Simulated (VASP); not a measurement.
# GdHAu2 (P4/mmm) in VASP: notebook

GdHAu2 is run at these levels: PBE; tasks: single point, relaxation of cell and atoms.

All numbers are computed with VASP 6.6.1; they aren't measurements. Logs are shortened: lines on timing, memory, paths and dates and some standing lists are left out, and cuts for length are marked.

## (1) The cell of the first run

The structure is tetragonal, space group P4/mmm (No. 123). Conventional cell: a = 3.768 Å, b = 3.768 Å, c = 6.440 Å, α = 90.00°, β = 90.00°, γ = 90.00°. Within 4.0 Å of Gd (site symmetry 4/mmm) lie 8 Au at 3.04 Å and 4 Gd at 3.77 Å. Within 2.3 Å of H (site symmetry 4/mmm) lie 2 Au at 1.76 Å. Within 2.3 Å of Au (site symmetry 4mm) lie 1 H at 1.76 Å.

## (2) Single point, PBE, collinear spin, ferromagnetic start

Contents of INCAR:

```
SYSTEM = GdHAu2
PREC = Accurate
ENCUT = 520
EDIFF = 1E-6
ISMEAR = 0
SIGMA = 0.1
LREAL = .False.
LASPH = .True.
NELM = 150
ALGO = Normal
ISIF = 2
LWAVE = .False.
LCHARG = .False.
ISPIN = 2
MAGMOM = 7 0 0 0
LORBIT = 11
LMAXMIX = 6
GGA = PE
NBANDS = 32
```

Contents of KPOINTS:

```
Automatic mesh
0
Gamma
  4 4 4
  0 0 0
```

Contents of POSCAR:

```
GdHAu2
1.0
    3.7678932332      0.0000000000      0.0000000000
    0.0000000000      3.7678932332      0.0000000000
    0.0000000000      0.0000000000      6.4399415064
Gd H Au
1 1 2
Direct
    0.0000000000      0.0000000000      0.0000000000
    0.5000000000      0.5000000000      0.5000000000
    0.5000000000      0.5000000000      0.7725899369
    0.5000000000      0.5000000000      0.2274100631
```

Potentials or basis: VASP PAW PBE potentials, release 64 (Gd, H, Au).

On the command line:

```
cat potpaw_PBE.64/Gd/POTCAR potpaw_PBE.64/H/POTCAR potpaw_PBE.64/Au/POTCAR > POTCAR
mpirun -np 1 vasp_std > vasp.out
```

OUTCAR:

```text
SYSTEM = GdHAu2
   PREC = Accurate
   ENCUT = 520
   EDIFF = 1E-6
   ISMEAR = 0
   LREAL = .False.
   LASPH = .True.
   NELM = 150
   ISIF = 2
   ISPIN = 2
   LORBIT = 11
   GGA = PE

 ion  position               nearest neighbor table
   1  0.000  0.000  0.000-   3 3.04   4 3.04   3 3.04   4 3.04   3 3.04   4 3.04   3 3.04   4 3.04

   2  0.500  0.500  0.500-   3 1.76   4 1.76
   3  0.500  0.500  0.773-   2 1.76   4 2.93   1 3.04   1 3.04   1 3.04   1 3.04   4 3.51
   4  0.500  0.500  0.227-   2 1.76   3 2.93   1 3.04   1 3.04   1 3.04   1 3.04   3 3.51

  LATTYP: Found a simple tetragonal cell.
 ALAT       =     3.7678932332
 C/A-ratio  =     1.7091624173

  Lattice vectors:

 A1 = (   3.7678932332,   0.0000000000,   0.0000000000)
 A2 = (   0.0000000000,   3.7678932332,   0.0000000000)
 A3 = (   0.0000000000,   0.0000000000,   6.4399415064)

Analysis of symmetry for initial positions (statically):
=====================================================================
 Subroutine PRICEL returns:
 Original cell was already a primitive cell.

 Routine SETGRP: Setting up the symmetry group for a
 simple tetragonal supercell.

 Subroutine GETGRP returns: Found 16 space group operations
 (whereof 16 operations were pure point group operations)
 out of a pool of 16 trial point group operations.

The static configuration has the point symmetry D_4h.

Analysis of symmetry for dynamics (positions and initial velocities):
=====================================================================
 Subroutine PRICEL returns:
 Original cell was already a primitive cell.

 Routine SETGRP: Setting up the symmetry group for a
 simple tetragonal supercell.

 Subroutine GETGRP returns: Found 16 space group operations
 (whereof 16 operations were pure point group operations)
 out of a pool of 16 trial point group operations.

The dynamic configuration has the point symmetry D_4h.

Analysis of structural, dynamic, and magnetic symmetry:
=====================================================================
 Subroutine PRICEL returns:
 Original cell was already a primitive cell.

 Routine SETGRP: Setting up the symmetry group for a
 simple tetragonal supercell.

 Subroutine GETGRP returns: Found 16 space group operations
 (whereof 16 operations were pure point group operations)
 out of a pool of 16 trial point group operations.

The overall configuration has the point symmetry D_4h.

 Subroutine INISYM returns: Found 16 space group operations
 (whereof 16 operations are pure point group operations),
 and found     1 'primitive' translations

----------------------------------------------------------------------------------------

                                     Primitive cell

  volume of cell :      91.4280

  direct lattice vectors                    reciprocal lattice vectors
     3.767893233  0.000000000  0.000000000     0.265400301  0.000000000  0.000000000
     0.000000000  3.767893233  0.000000000     0.000000000  0.265400301  0.000000000
     0.000000000  0.000000000  6.439941506     0.000000000  0.000000000  0.155280913

  length of vectors
     3.767893233  3.767893233  6.439941506     0.265400301  0.265400301  0.155280913

  position of ions in fractional coordinates (direct lattice)
     0.000000000  0.000000000  0.000000000
     0.500000000  0.500000000  0.500000000
     0.500000000  0.500000000  0.772589937
     0.500000000  0.500000000  0.227410063

  ion indices of the primitive-cell ions
   primitive index   ion index
                 1           1
                 2           2
                 3           3
                 4           4

----------------------------------------------------------------------------------------

 KPOINTS: Automatic mesh

Automatic generation of k-mesh.
 Grid dimensions read from file:
 generate k-points for:    4    4    4

 Generating k-lattice:

  Cartesian coordinates                     Fractional coordinates (reciprocal lattice)
     0.066350075  0.000000000  0.000000000     0.250000000  0.000000000  0.000000000
     0.000000000  0.066350075  0.000000000     0.000000000  0.250000000  0.000000000
     0.000000000  0.000000000  0.038820228     0.000000000  0.000000000  0.250000000

  Length of vectors
     0.066350075  0.066350075  0.038820228

  Shift w.r.t. Gamma in fractional coordinates (k-lattice)
     0.000000000  0.000000000  0.000000000

 Subroutine IBZKPT returns following result:
 ===========================================

 Found     18 irreducible k-points:

 Following reciprocal coordinates:
            Coordinates               Weight
  0.000000  0.000000  0.000000      1.000000
  0.250000  0.000000  0.000000      4.000000
  0.500000  0.000000  0.000000      2.000000
  0.250000  0.250000  0.000000      4.000000
  0.500000  0.250000  0.000000      4.000000
  0.500000  0.500000  0.000000      1.000000
[... 10 lines left out ...]
  0.500000  0.250000  0.500000      4.000000
  0.500000  0.500000  0.500000      1.000000
   k-points           NKPTS =     18   k-points in BZ     NKDIM =     18   number of bands    NBANDS=     32
   number of dos      NEDOS =    301   number of ions     NIONS =      4
   total plane-waves  NPLWV =  37632
   dimension x,y,z NGX =    28 NGY =   28 NGZ =   48
   dimension x,y,z NGXF=    56 NGYF=   56 NGZF=   96
   ions per type =               1   1   2
   NGX,Y,Z   is equivalent  to a cutoff of  12.35, 12.35, 12.39 a.u.
   NGXF,Y,Z  is equivalent  to a cutoff of  24.71, 24.71, 24.78 a.u.
 SYSTEM =  GdHAu2
   PREC   = accura    normal or accurate (medium, high low for compatibility)
   ISTART =      0    job   : 0-new  1-cont  2-samecut
   ICHARG =      2    charge: 1-file 2-atom 10-const
   ISPIN  =      2    spin polarized calculation?
   LNONCOLLINEAR =      F non collinear calculations
   LSORBIT =      F    spin-orbit coupling
   LASPH  =      T    aspherical Exc in radial PAW
   ENCUT  =  520.0 eV  38.22 Ry    6.18 a.u.   7.01  7.01 11.97*2*pi/ulx,y,z
   NELM   =    150;   NELMIN=  2; NELMDL= -5     # of ELM steps
   EDIFF  = 0.1E-05   stopping-criterion for ELM
   LREAL  =      F    real-space projection
   EDIFFG = 0.1E-04   stopping-criterion for IOM
   NSW    =      0    number of steps for IOM
   IBRION =     -1    ionic relax: 0-MD 1-quasi-New 2-CG
   NFREE  =      0    steps in history (QN), initial steepest desc. (CG)
   ISIF   =      2    stress and relaxation
   ISYM   =      2    0-nonsym 1-usesym 2-fastsym
   POTIM  = 0.5000    time-step for ionic-motion
   TEBEG  =    0.0;   TEEND  =   0.0 temperature during run
   PSTRESS=    0.0 pullay stress
   NELECT =      41.0000    total number of electrons
   NUPDOWN=      -1.0000    fix difference up-down
   EMIN   =  10.00;   EMAX   =-10.00  energy-range for DOS
   EFERMI =   0.00;   METHOD = LEGACY
   ISMEAR =     0;   SIGMA  =   0.10  broadening in eV -4-tet -1-fermi 0-gaus
   EFERMI_NEDOS =   21; number of points for ismear=-14 and -15
   IALGO  =     38    algorithm
   IMIX   =      4    mixing-type and parameters
     AMIX     =   0.40;   BMIX     =  1.00
     AMIX_MAG =   1.60;   BMIX_MAG =  1.00
  volume/ion in A,a.u.               =      22.86       154.25
  Fermi-wavevector in a.u.,A,eV,Ry     =   1.253073  2.367965 21.363763  1.570192
  Thomas-Fermi vector in A             =   2.386943
   LORBIT       =     11    0 simple, 1 ext, 2 COOP (PROOUT), +10 PAW based schemes
   GGA     = PE    functional components
   LHFCALC =     F    Hartree Fock is set to
   AEXX    =    0.0000 exact exchange contribution
   IVDW    =     0    specifies the selected vdW correction
   LEPSILON=     F    determine dielectric tensor
   LRPA    =     F    only Hartree local field effects (RPA)
 spin polarized calculation
 Gauss-broadening in eV      SIGMA  =   0.10
  energy-cutoff  :      520.00
  volume of cell :       91.43
 maximum number of plane-waves:      2484
   NGX = 15   NGY = 15   NGZ = 23

 number of electron      40.9999980 magnetization       6.9438469

 Free energy of the ion-electron system (eV)
  ---------------------------------------------------
  ext. energy  EPLUGINS =         0.00000000
  ---------------------------------------------------
  free energy    TOTEN  =       -22.71287380 eV

  energy without entropy =      -22.69469402  energy(sigma->0) =      -22.70378391

 E-fermi :   4.0575     XC(G=0):  -9.6263

 val. band max:        4.0483777369   @ k =   0.2500   0.2500   0.2500
 cond. band min:       4.0736339882   @ k =   0.5000   0.0000   0.5000
 fundamental gap:      0.0252562513
 Fermi energy:         4.0575100914

 spin component 1

 k-point     1 :       0.0000    0.0000    0.0000
  band No.  band energies     occupation
      1     -41.5363      1.00000
      2     -18.9840      1.00000
      3     -18.8581      1.00000
      4     -18.8581      1.00000
      5      -4.3598      1.00000
      6      -2.1307      1.00000
[... 619 lines left out ...]
     31       9.6184      0.00000
     32       9.6936      0.00000
 Fermi energy:         4.0575100914

 spin component 2

 k-point     1 :       0.0000    0.0000    0.0000
  band No.  band energies     occupation
      1     -38.4460      1.00000
      2     -16.8454      1.00000
      3     -16.6692      1.00000
      4     -16.6692      1.00000
      5      -4.3190      1.00000
      6      -2.0193      1.00000
[... 619 lines left out ...]
     31       9.8417      0.00000
     32       9.9097      0.00000

------------------------ aborting loop because EDIFF is reached ----------------------------------------

  FORCE on cell =-STRESS in cart. coord.  units (eV):
  Direction    XX          YY          ZZ          XY          YZ          ZX
  --------------------------------------------------------------------------------------
  -------------------------------------------------------------------------------------
  Total       -0.1823744     -0.1823744     -0.0862374      0.0000000      0.0000000      0.0000000
  in kB       -3.1959163     -3.1959163     -1.5112177      0.0000000      0.0000000      0.0000000
  external PRESSURE =      -2.6343501 kB  Pullay stress =       0.0000000 kB

 VOLUME and BASIS-vectors are now :
 -----------------------------------------------------------------------------
  energy-cutoff  :      520.00
  volume of cell :       91.43
      direct lattice vectors                 reciprocal lattice vectors
     3.767893233  0.000000000  0.000000000     0.265400301  0.000000000  0.000000000
     0.000000000  3.767893233  0.000000000     0.000000000  0.265400301  0.000000000
     0.000000000  0.000000000  6.439941506     0.000000000  0.000000000  0.155280913

 POSITION                                       TOTAL-FORCE (eV/Angst)
 -----------------------------------------------------------------------------------
      0.00000      0.00000      0.00000         0.000000      0.000000      0.000000
      1.88395      1.88395      3.21997         0.000000      0.000000      0.000000
      1.88395      1.88395      4.97543         0.000000      0.000000      0.021798
      1.88395      1.88395      1.46451         0.000000     -0.000000     -0.021798
 -----------------------------------------------------------------------------------
    total drift:                                0.000000      0.000000     -0.000000

  FREE ENERGIE OF THE ION-ELECTRON SYSTEM (eV)
  ---------------------------------------------------
  free  energy   TOTEN  =       -22.7128737982 eV

  energy  without entropy=      -22.6946940181  energy(sigma->0) =      -22.70378391

 total charge

# of ion       s       p       d       f       tot
--------------------------------------------------
    1        2.050   5.607   0.456   7.074  15.187
    2        0.508   0.026   0.000   0.000   0.534
    3        0.761   0.280   8.667   0.000   9.708
    4        0.761   0.280   8.667   0.000   9.708
--------------------------------------------------
tot          4.080   6.193  17.790   7.074  35.137

 magnetization (x)

# of ion       s       p       d       f       tot
--------------------------------------------------
    1       -0.001  -0.078   0.063   6.736   6.721
    2       -0.000   0.000   0.000   0.000  -0.000
    3       -0.010   0.003  -0.004   0.000  -0.011
    4       -0.010   0.003  -0.004   0.000  -0.011
--------------------------------------------------
tot         -0.022  -0.072   0.055   6.736   6.698
```

Run time: 2.6 min. Hardware: 1 thread of Intel Xeon Platinum 8259CL at 2.50GHz (Skylake/Cascade Lake), shared host; peak memory 0.28 GiB.

Results:

| Item | Value |
| --- | --- |
| Free energy | -22.7129 eV |
| Pressure | -0.3 GPa |
| Largest force | 0.022 eV/Å |
| Net moment | 6.94 μB per cell |
| Site moments | Gd +6.72; H -0.00; Au -0.01 μB |
| Valence electrons inside the program's atomic spheres | Gd 15.19; H 0.53; Au 9.71 |

Forces in eV/Å, atoms in the order of the input:
```
Gd   0.000  0.000  0.000
H    0.000  0.000  0.000
Au   0.000  0.000  0.022
Au   0.000  0.000 -0.022
```

Caveat: the k points lie up to 0.42 Å⁻¹ apart; spin-orbit coupling is left out, which moves the levels of the heavy elements; without U or exact exchange the f levels are misplaced, which can close gaps and shift moments and volumes. The state reached can hang on the start; a lower one may exist.

## (3) Relaxation of cell and atoms, PBE, collinear spin, ferromagnetic start

This run uses another cell than the first one, of 22.68 Å³/atom, 0.992 times its volume.

Contents of INCAR:

```
PREC     = Accurate       # precision mode
ENCUT    = 600            # plane-wave cutoff, eV
EDIFF    = 1E-7           # SCF threshold, eV
ISMEAR   = 0              # smearing method
SIGMA    = 0.1            # smearing width, eV
LREAL    = False          # projectors in reciprocal space
LASPH    = True           # aspherical terms in the spheres
NELM     = 150            # most SCF steps
ALGO     = Normal         # electronic algorithm
ISIF     = 3              # what is computed and relaxed
LWAVE    = False          # write WAVECAR
LCHARG   = False          # write CHGCAR
ISPIN    = 2              # spin polarisation
MAGMOM   = 7 0 0 0        # initial moments
LORBIT   = 11             # projections on sites
LMAXMIX  = 6              # l up to which the mixer works
GGA      = PE             # functional
IBRION   = 2              # ionic algorithm
NSW      = 90             # ionic steps
EDIFFG   = -0.04          # ionic threshold
```

Contents of KPOINTS:

```
regular mesh
0
Gamma
  4 4 4
```

Contents of POSCAR:

```
GdHAu2
1.0
    3.8714349200      0.0000000000      0.0000000000
    0.0000000000      3.8714349200      0.0000000000
    0.0000000000      0.0000000000      6.0528414200
Gd H Au
1 1 2
Direct
    0.0000000000      0.0000000000      0.0000000000
    0.5000000000      0.5000000000      0.5000000000
    0.5000000000      0.5000000000      0.8257348300
    0.5000000000      0.5000000000      0.1742651700
```

Potentials or basis: VASP PAW PBE potentials, release 64 (Gd, H, Au).

On the command line:

```
cat potpaw_PBE.64/Gd/POTCAR potpaw_PBE.64/H/POTCAR potpaw_PBE.64/Au/POTCAR > POTCAR
mpirun -np 1 vasp_std > vasp.out
```

Wall time 79 min (1 thread of Intel Xeon Platinum 8259CL at 2.50GHz (Skylake/Cascade Lake), shared host); peak memory 0.36 GiB.

Results (log left out):

| Item | Value |
| --- | --- |
| Free energy | -22.7147 eV |
| Relaxed volume | 22.74 Å³/atom |
| Relaxed cell | a = 3.751 Å, b = 3.751 Å, c = 6.464 Å, α = 90.00°, β = 90.00°, γ = 90.00° |
| Space group after relaxing (to 0.05 Å) | P4/mmm (No. 123) |
| Energy gained by relaxing | 898.2 meV/atom |
| Ionic steps | 16 |
| Pressure after relaxing | 0.0 GPa |
| Largest force after relaxing | 0.014 eV/Å |
| Band gap on the k mesh | zero (filled and empty bands overlap) |
| Net moment | -6.96 μB per cell |
| Site moments | Gd -6.73; H -0.00; Au +0.01 μB |
| Valence electrons inside the program's atomic spheres | Gd 15.19; H 0.53; Au 9.71 |

Forces in eV/Å, atoms in the order of the input:
```
Gd   0.000  0.000  0.000
H    0.000  0.000  0.000
Au   0.000  0.000 -0.014
Au   0.000  0.000  0.014
```

Stress tensor (GPa, compression positive):
```
 0.05  0.00  0.00
 0.00  0.05  0.00
 0.00  0.00 -0.19
```

The path:
```
step  energy change (eV)  largest force (eV/Å)  pressure (GPa)  volume (Å³)
   1              0.0000               16.7780           23.15        90.72
   2             -0.4965                2.6906            6.03       137.80
   3             -0.9182                2.4633           -5.56       132.79
   4             -1.4948                2.0103           -6.33       127.08
   5             -3.0102                0.8793           -3.75       108.27
   6             -3.4898                0.0137           -3.78        99.34
   7             -3.4554                1.3664            0.08        94.99
   8             -3.5147                0.2762           -2.81        97.91
   9             -3.5168                0.4498           -2.32        97.29
  10             -3.5169                0.4105           -2.44        97.42
  11             -3.5675                0.2734           -0.39        93.29
  12             -3.5707                0.2193            0.35        92.02
  13             -3.5825                0.0726            0.19        91.72
  14             -3.5904                0.1820            0.00        90.85
  15             -3.5910                0.1512            0.00        91.01
  16             -3.5928                0.0135           -0.03        90.94
```

Final structure:
```yaml
crystal:
  lattice:
    - [3.75086, 0.00000, 0.00000]
    - [0.00000, 3.75086, 0.00000]
    - [0.00000, 0.00000, 6.46406]
  atoms:
    - { symbol: Gd, position: [0.00000, 0.00000, 0.00000] }
    - { symbol: H, position: [0.50000, 0.50000, 0.50000] }
    - { symbol: Au, position: [0.50000, 0.50000, 0.77208] }
    - { symbol: Au, position: [0.50000, 0.50000, 0.22792] }
```

Levels at points of the mesh, in eV from the Fermi level:
Spin up:
```csv
k point,band 14,band 15,band 16,band 17,band 18,band 19,band 20,band 21
"(0.00, 0.00, 0.00)",-4.17,-4.17,-3.37,-1.92,0.33,0.35,0.35,0.35
"(0.50, 0.00, 0.00)",-3.96,-3.39,-1.97,-1.64,-1.64,0.20,0.32,0.36
"(0.50, 0.50, 0.00)",-3.91,-3.54,-2.02,-0.35,-0.03,-0.03,0.24,0.24
"(0.00, 0.00, 0.50)",-4.45,-4.38,-4.38,0.23,0.35,0.36,0.36,0.39
"(0.50, 0.00, 0.50)",-4.34,-3.55,-3.05,-1.23,0.03,0.32,0.35,0.35
"(0.50, 0.50, 0.50)",-3.98,-3.46,-2.59,-0.50,-0.50,0.29,0.29,0.32
```
Spin down:
```csv
k point,band 22,band 23,band 24,band 25,band 26,band 27
"(0.00, 0.00, 0.00)",-4.08,-3.51,-1.94,0.65,2.02,2.02
"(0.50, 0.00, 0.00)",-3.33,-2.23,-1.76,-1.60,1.35,1.76
"(0.50, 0.50, 0.00)",-3.70,-2.05,-0.43,-0.43,0.63,0.63
"(0.00, 0.00, 0.50)",-4.39,-4.10,0.55,0.66,1.87,1.87
"(0.50, 0.00, 0.50)",-3.57,-3.05,-1.52,0.51,1.52,1.80
"(0.50, 0.50, 0.50)",-3.59,-2.34,-0.84,-0.84,1.47,1.47
```

Caveat: the k points lie up to 0.42 Å⁻¹ apart in the final cell; the electronic state changed during the relaxation; spin-orbit coupling is left out, which moves the levels of the heavy elements; without U or exact exchange the f levels are misplaced, which can close gaps and shift moments and volumes.
